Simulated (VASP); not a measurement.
# WF2 (P4_2/mnm) in VASP: single point with PBEsol

Aim: the single point of WF2 with PBEsol.

Everything below comes from runs of VASP 6.6.1. Logs are shortened: lines on timing, memory, paths and dates and some standing lists are left out, and cuts for length are marked.

## 1. The cell of the first run

It takes space group P4_2/mnm (No. 136, tetragonal). Conventional cell: a = 5.048 Å, b = 5.048 Å, c = 2.445 Å, α = 90.00°, β = 90.00°, γ = 90.00°. W (site symmetry mmm) has 6 F at 1.99 to 2.00 Å and 2 W at 2.44 Å within 2.6 Å. F (site symmetry m2m) has 3 W at 1.99 to 2.00 Å and 2 F at 2.44 Å within 2.6 Å.

## 2. Single point, PBEsol, collinear spin

INCAR reads:

```
ALGO     = Fast           # electronic algorithm
EDIFF    = 1E-6           # SCF threshold, eV
ENCUT    = 520            # plane-wave cutoff, eV
GGA      = PS             # functional
ISIF     = 2              # what is computed and relaxed
ISMEAR   = 0              # smearing method
ISPIN    = 2              # spin polarisation
LASPH    = True           # aspherical terms in the spheres
LCHARG   = False          # write CHGCAR
LMAXMIX  = 4              # l up to which the mixer works
LORBIT   = 11             # projections on sites
LREAL    = False          # projectors in reciprocal space
LWAVE    = False          # write WAVECAR
MAGMOM   = 2.5 2.5 0 0 0 0 # initial moments
NBANDS   = 41             # bands
NELM     = 150            # most SCF steps
PREC     = Accurate       # precision mode
SIGMA    = 0.1            # smearing width, eV
```

KPOINTS reads:

```
k-points
0
Gamma
  8 8 14
```

POSCAR reads:

```
WF2
1.0
    5.0484193338      0.0000000000      0.0000000000
    0.0000000000      5.0484193338      0.0000000000
    0.0000000000      0.0000000000      2.4446087433
W F
2 4
Direct
    0.0000000000      0.0000000000      0.0000000000
    0.5000000000      0.5000000000      0.5000000000
    0.2783836548      0.2783836548      0.0000000000
    0.7216163452      0.7216163452      0.0000000000
    0.7783836548      0.2216163452      0.5000000000
    0.2216163452      0.7783836548      0.5000000000
```

Potentials or basis: VASP PAW PBE potentials, release 64 (W_sv, F).

Run with:

```
cat potpaw_PBE.64/W_sv/POTCAR potpaw_PBE.64/F/POTCAR > POTCAR
mpirun -np 1 vasp_std > vasp.out
```

OUTCAR:

```text
EDIFF = 1E-6
   ENCUT = 520
   GGA = PS
   ISIF = 2
   ISMEAR = 0
   ISPIN = 2
   LASPH = True
   LORBIT = 11
   LREAL = False
   NELM = 150
   PREC = Accurate

 ion  position               nearest neighbor table
   1  0.000  0.000  0.000-   3 1.99   4 1.99   5 2.00   6 2.00   5 2.00   6 2.00
   2  0.500  0.500  0.500-   5 1.99   6 1.99   3 2.00   4 2.00   3 2.00   4 2.00
   3  0.278  0.278  0.000-   1 1.99   2 2.00   2 2.00
   4  0.722  0.722  0.000-   1 1.99   2 2.00   2 2.00
   5  0.778  0.222  0.500-   2 1.99   1 2.00   1 2.00
   6  0.222  0.778  0.500-   2 1.99   1 2.00   1 2.00

  LATTYP: Found a simple tetragonal cell.
 ALAT       =     5.0484193338
 C/A-ratio  =     0.4842325056

  Lattice vectors:

 A1 = (   5.0484193338,   0.0000000000,   0.0000000000)
 A2 = (   0.0000000000,   5.0484193338,   0.0000000000)
 A3 = (   0.0000000000,   0.0000000000,   2.4446087433)

Analysis of symmetry for initial positions (statically):
=====================================================================
 Subroutine PRICEL returns:
 Original cell was already a primitive cell.

 Routine SETGRP: Setting up the symmetry group for a
 simple tetragonal supercell.

 Subroutine GETGRP returns: Found 16 space group operations
 (whereof  8 operations were pure point group operations)
 out of a pool of 16 trial point group operations.

The static configuration has the point symmetry D_2h.
 The point group associated with its full space group is D_4h.

Analysis of symmetry for dynamics (positions and initial velocities):
=====================================================================
 Subroutine PRICEL returns:
 Original cell was already a primitive cell.

 Routine SETGRP: Setting up the symmetry group for a
 simple tetragonal supercell.

 Subroutine GETGRP returns: Found 16 space group operations
 (whereof  8 operations were pure point group operations)
 out of a pool of 16 trial point group operations.

The dynamic configuration has the point symmetry D_2h.
 The point group associated with its full space group is D_4h.

Analysis of structural, dynamic, and magnetic symmetry:
=====================================================================
 Subroutine PRICEL returns:
 Original cell was already a primitive cell.

 Routine SETGRP: Setting up the symmetry group for a
 simple tetragonal supercell.

 Subroutine GETGRP returns: Found 16 space group operations
 (whereof  8 operations were pure point group operations)
 out of a pool of 16 trial point group operations.

The overall configuration has the point symmetry D_2h.
 The point group associated with its full space group is D_4h.

 Subroutine INISYM returns: Found 16 space group operations
 (whereof  8 operations are pure point group operations),
 and found     1 'primitive' translations

----------------------------------------------------------------------------------------

                                     Primitive cell

  volume of cell :      62.3046

  direct lattice vectors                    reciprocal lattice vectors
     5.048419334  0.000000000  0.000000000     0.198081802  0.000000000  0.000000000
     0.000000000  5.048419334  0.000000000     0.000000000  0.198081802  0.000000000
     0.000000000  0.000000000  2.444608743     0.000000000  0.000000000  0.409063415

  length of vectors
     5.048419334  5.048419334  2.444608743     0.198081802  0.198081802  0.409063415

  position of ions in fractional coordinates (direct lattice)
     0.000000000  0.000000000  0.000000000
     0.500000000  0.500000000  0.500000000
     0.278383655  0.278383655  0.000000000
     0.721616345  0.721616345  0.000000000
     0.778383655  0.221616345  0.500000000
     0.221616345  0.778383655  0.500000000

  ion indices of the primitive-cell ions
   primitive index   ion index
                 1           1
                 2           2
                 3           3
                 4           4
                 5           5
                 6           6

----------------------------------------------------------------------------------------

 KPOINTS: k-points

Automatic generation of k-mesh.
 Grid dimensions read from file:
 generate k-points for:    8    8   14

 Generating k-lattice:
[... 45 lines left out ...]
   number of dos      NEDOS =    301   number of ions     NIONS =      6
   total plane-waves  NPLWV =  28800
   dimension x,y,z NGX =    40 NGY =   40 NGZ =   18
   dimension x,y,z NGXF=    80 NGYF=   80 NGZF=   36
   ions per type =               2   4
   NGX,Y,Z   is equivalent  to a cutoff of  13.17, 13.17, 12.24 a.u.
   NGXF,Y,Z  is equivalent  to a cutoff of  26.34, 26.34, 24.48 a.u.
 SYSTEM =  unknown system
   PREC   = accura    normal or accurate (medium, high low for compatibility)
   ISTART =      0    job   : 0-new  1-cont  2-samecut
   ICHARG =      2    charge: 1-file 2-atom 10-const
   ISPIN  =      2    spin polarized calculation?
   LNONCOLLINEAR =      F non collinear calculations
   LSORBIT =      F    spin-orbit coupling
   LASPH  =      T    aspherical Exc in radial PAW
   ENCUT  =  520.0 eV  38.22 Ry    6.18 a.u.   9.39  9.39  4.55*2*pi/ulx,y,z
   NELM   =    150;   NELMIN=  2; NELMDL= -5     # of ELM steps
   EDIFF  = 0.1E-05   stopping-criterion for ELM
   LREAL  =      F    real-space projection
   EDIFFG = 0.1E-04   stopping-criterion for IOM
   NSW    =      0    number of steps for IOM
   IBRION =     -1    ionic relax: 0-MD 1-quasi-New 2-CG
   NFREE  =      0    steps in history (QN), initial steepest desc. (CG)
   ISIF   =      2    stress and relaxation
   ISYM   =      2    0-nonsym 1-usesym 2-fastsym
   POTIM  = 0.5000    time-step for ionic-motion
   TEBEG  =    0.0;   TEEND  =   0.0 temperature during run
   PSTRESS=    0.0 pullay stress
   NELECT =      56.0000    total number of electrons
   NUPDOWN=      -1.0000    fix difference up-down
   EMIN   =  10.00;   EMAX   =-10.00  energy-range for DOS
   EFERMI =   0.00;   METHOD = LEGACY
   ISMEAR =     0;   SIGMA  =   0.10  broadening in eV -4-tet -1-fermi 0-gaus
   EFERMI_NEDOS =   21; number of points for ismear=-14 and -15
   IALGO  =     68    algorithm
   IMIX   =      4    mixing-type and parameters
     AMIX     =   0.40;   BMIX     =  1.00
     AMIX_MAG =   1.60;   BMIX_MAG =  1.00
  volume/ion in A,a.u.               =      10.38        70.08
  Fermi-wavevector in a.u.,A,eV,Ry     =   1.579904  2.985586 33.961468  2.496097
  Thomas-Fermi vector in A             =   2.680213
   LORBIT       =     11    0 simple, 1 ext, 2 COOP (PROOUT), +10 PAW based schemes
   GGA     = PS    functional components
   LHFCALC =     F    Hartree Fock is set to
   AEXX    =    0.0000 exact exchange contribution
   IVDW    =     0    specifies the selected vdW correction
   LEPSILON=     F    determine dielectric tensor
   LRPA    =     F    only Hartree local field effects (RPA)
 spin polarized calculation
 RMM-DIIS sequential band-by-band and
 Gauss-broadening in eV      SIGMA  =   0.10
  energy-cutoff  :      520.00
  volume of cell :       62.30
 maximum number of plane-waves:      1709
 NGX is ok and might be reduce to    40

 number of electron      55.9999981 magnetization       0.0015667

 number of electron      55.9999981 magnetization      -0.0002175

 Free energy of the ion-electron system (eV)
  ---------------------------------------------------
  ext. energy  EPLUGINS =         0.00000000
  ---------------------------------------------------
  free energy    TOTEN  =       -37.93825297 eV

  energy without entropy =      -37.92236179  energy(sigma->0) =      -37.93030738

 E-fermi :  10.1325     XC(G=0): -12.2781

 val. band max:       10.1184286491   @ k =   0.2500   0.2500   0.2857
 cond. band min:      10.1329717096   @ k =   0.5000   0.2500   0.2143
 fundamental gap:      0.0145430605
 Fermi energy:        10.1325278758

 spin component 1

 k-point     1 :       0.0000    0.0000    0.0000
  band No.  band energies     occupation
      1     -65.0565      1.00000
      2     -65.0512      1.00000
      3     -30.1247      1.00000
      4     -30.1247      1.00000
      5     -29.5535      1.00000
      6     -29.5535      1.00000
[... 1021 lines left out ...]
     39      19.0733      0.00000
     40      19.0733      0.00000

 [... further k-points ...]

 spin component 2

 k-point     1 :       0.0000    0.0000    0.0000
  band No.  band energies     occupation
      1     -65.0564      1.00000
      2     -65.0511      1.00000
      3     -30.1247      1.00000
      4     -30.1247      1.00000
      5     -29.5535      1.00000
      6     -29.5535      1.00000
[... 1021 lines left out ...]
     39      19.0733      0.00000
     40      19.0733      0.00000

 [... further k-points ...]

 [bands above 40 left out]

------------------------ aborting loop because EDIFF is reached ----------------------------------------

  FORCE on cell =-STRESS in cart. coord.  units (eV):
  Direction    XX          YY          ZZ          XY          YZ          ZX
  --------------------------------------------------------------------------------------
  -------------------------------------------------------------------------------------
  Total       22.9571616     22.9571616     28.8516459      0.0000000      0.0000000      0.0000000
  in kB      590.3486455    590.3486455    741.9266520      0.0000000      0.0000000      0.0000000
  external PRESSURE =     640.8746477 kB  Pullay stress =       0.0000000 kB

 VOLUME and BASIS-vectors are now :
 -----------------------------------------------------------------------------
  energy-cutoff  :      520.00
  volume of cell :       62.30
      direct lattice vectors                 reciprocal lattice vectors
     5.048419334  0.000000000  0.000000000     0.198081802  0.000000000  0.000000000
     0.000000000  5.048419334  0.000000000     0.000000000  0.198081802  0.000000000
     0.000000000  0.000000000  2.444608743     0.000000000  0.000000000  0.409063415

 POSITION                                       TOTAL-FORCE (eV/Angst)
 -----------------------------------------------------------------------------------
      0.00000      0.00000      0.00000         0.000000     -0.000000      0.000000
      2.52421      2.52421      1.22230         0.000000     -0.000000      0.000000
      1.40540      1.40540      0.00000        -0.673329     -0.673329     -0.000000
      3.64302      3.64302      0.00000         0.673329      0.673329      0.000000
      3.92961      1.11881      1.22230        -0.673329      0.673329      0.000000
      1.11881      3.92961      1.22230         0.673329     -0.673329     -0.000000
 -----------------------------------------------------------------------------------
    total drift:                                0.000000     -0.000000     -0.000000

  FREE ENERGIE OF THE ION-ELECTRON SYSTEM (eV)
  ---------------------------------------------------
  free  energy   TOTEN  =       -37.9382529735 eV

  energy  without entropy=      -37.9223617895  energy(sigma->0) =      -37.93030738

 total charge

# of ion       s       p       d       tot
------------------------------------------
    1        2.270   6.314   3.941  12.524
    2        2.270   6.314   3.941  12.524
    3        1.734   4.424   0.000   6.158
    4        1.734   4.424   0.000   6.158
    5        1.734   4.424   0.000   6.158
    6        1.734   4.424   0.000   6.158
--------------------------------------------------
tot         11.476  30.323   7.881  49.680

 magnetization (x)

# of ion       s       p       d       tot
------------------------------------------
    1       -0.000  -0.000  -0.000  -0.000
    2       -0.000  -0.000  -0.000  -0.000
    3        0.000   0.000   0.000   0.000
    4        0.000   0.000   0.000   0.000
    5        0.000   0.000   0.000   0.000
    6        0.000   0.000   0.000   0.000
--------------------------------------------------
tot         -0.000   0.000  -0.000  -0.000
```

It took 11 min on 1 thread of Oxide Virtual Turin-like, shared host; peak memory 0.46 GiB.

What came out:

```
Free energy                                           : -37.9383 eV
Pressure                                              : 64.1 GPa
Largest force                                         : 0.952 eV/Å
Band gap on the k mesh                                : zero (filled and empty bands overlap)
Net moment                                            : 0.00 μB per cell
Valence electrons inside the program's atomic spheres : W 12.52; F 6.16
```

Forces in eV/Å, atoms in the order of the input:
```
W    0.000  0.000  0.000
W    0.000  0.000  0.000
F   -0.673 -0.673  0.000
F    0.673  0.673  0.000
F   -0.673  0.673  0.000
F    0.673 -0.673  0.000
```

Stress tensor (GPa, compression positive):
```
59.03  0.00  0.00
 0.00 59.03  0.00
 0.00  0.00 74.19
```

Caveat: the stress differs along the axes, from 59 to 74 GPa; the PAW data sets were made with another functional, which shifts forces and pressure a little; spin-orbit coupling is left out, which moves the levels of the heavy elements.
